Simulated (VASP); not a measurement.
The system is Cs2W3SeO12.

```
Cs W Se O
1.0
     7.36013    0.00000    0.00000
    -3.68006    6.37406    0.00000
     0.00000    0.00000   13.16243
Cs W Se O
4 6 2 24
Direct
  0.66667 0.33333 0.22130
  0.33333 0.66667 0.09463
  0.33333 0.66667 0.72130
  0.66667 0.33333 0.59463
  0.81239 0.66158 0.89457
  0.15081 0.81239 0.39457
  0.18761 0.33842 0.39457
  0.66158 0.84919 0.39457
  0.84919 0.18761 0.89457
  0.33842 0.15081 0.89457
  0.00000 0.00000 0.67687
  0.00000 0.00000 0.17687
  0.87716 0.12653 0.73169
  0.75064 0.87716 0.23169
  0.12653 0.24936 0.23169
  0.87347 0.75064 0.73169
  0.24936 0.12283 0.73169
  0.12283 0.87347 0.23169
  0.91035 0.45903 0.85501
  0.45131 0.91035 0.35501
  0.45903 0.54869 0.35501
  0.54097 0.45131 0.85501
  0.54869 0.08965 0.85501
  0.08965 0.54097 0.35501
  0.87229 0.75235 0.40202
  0.11994 0.87229 0.90202
  0.75235 0.88006 0.90202
  0.24765 0.11994 0.40202
  0.88006 0.12771 0.40202
  0.12771 0.24765 0.90202
  0.19113 0.79667 0.52471
  0.39446 0.19113 0.02471
  0.79667 0.60554 0.02471
  0.20333 0.39446 0.52471
  0.60554 0.80887 0.52471
  0.80887 0.20333 0.02471
```

Base run:

| Property | Result |
| --- | --- |
| Program | VASP 6.6.1 |
| Functional | r2SCAN |
| Potentials or basis | VASP PAW PBE potentials, release 64 (Cs_sv, W_sv, Se, O) |
| Cutoff | 520 eV |
| k mesh | 4 × 4 × 2 |
| Occupations | fermi-dirac, width 0.02 eV |
| Spin | no spin polarisation |

Its results: band gap on the k mesh 3.05 eV (least direct gap 3.09 eV); pressure -4.3 GPa; largest force 0.744 eV/Å.

Q: The run is repeated on the same cell with these changes: functional from r2SCAN to PBE. What comes out?

A: Band gap on the k mesh 2.76 eV (least direct gap 2.78 eV); pressure -0.4 GPa; largest force 0.082 eV/Å.

Caveats: spin-orbit coupling is left out, which moves the levels of the heavy elements; the cell stands under tension (at least some runs); the PAW data sets were made with another functional, which shifts forces and pressure a little (at least some runs).

A k mesh can miss the band edges.

Cost: of two timed runs behind this (inputs of 36 atoms), the shorter needed 65 s of wall time and the longer 2.8 min, on one NVIDIA H100 GPU, with one MPI rank of Intel Xeon 8481C. Launch command: `mpirun -np 1 vasp_std > vasp.out`. The hosts were shared, so the times are rough.
